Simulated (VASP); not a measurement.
**Sn2SbBr: single point with PBE**

The system is Sn2SbBr.

```xyz
4
Lattice="5.1570 0.0000 0.0000 -2.5785 4.4661 0.0000 0.0000 0.0000 6.2642" Properties=species:S:1:pos:R:3 pbc="T T T"
Sn    2.5785    1.4887    0.0000
Sn    0.0000    2.9774    3.1321
Sb    0.0000    2.9774    0.0000
Br    0.0000    0.0000    3.1321
```

The cell was generated, and may not be a known phase.

```
Program                : VASP 6.6.1
Task                   : single point
Functional             : PBE
Potentials or basis    : VASP PAW PBE potentials, release 64 (Sn_d, Sb, Br)
Cutoff                 : 500 eV
k mesh                 : 3 × 3 × 3
Occupations            : gaussian, width 0.15 eV
Spin                   : no spin polarisation
Dipole correction      : no
Further INCAR settings : ALGO = Normal; EDIFF = 1e-06; NBANDS = 28
```

```json
{"Pressure": "0.6 GPa", "Band gap on the k mesh": "0.04 eV (least direct gap 0.53 eV)"}
```

Stress tensor (GPa, compression positive):
```
0.63 0.00 0.00
0.00 0.63 0.00
0.00 0.00 0.52
```

Levels at points of the mesh, in eV from the valence-band top:
```tsv
k point	band 18	band 19	band 20	band 21	band 22	band 23
(0.00, 0.00, 0.00)	-2.09	-2.01	-2.01	1.42	1.42	1.68
```

It took 61 s on 1 thread of Intel Xeon 8481C, on a shared host, peak memory 0.26 GiB.

Caveat: the k points lie up to 0.47 Å⁻¹ apart; the smearing spreads over this small gap; semilocal functionals underestimate gaps, and a narrow one can read as zero; spin-orbit coupling is left out, which moves the levels of the heavy elements. A k mesh can miss the band edges.
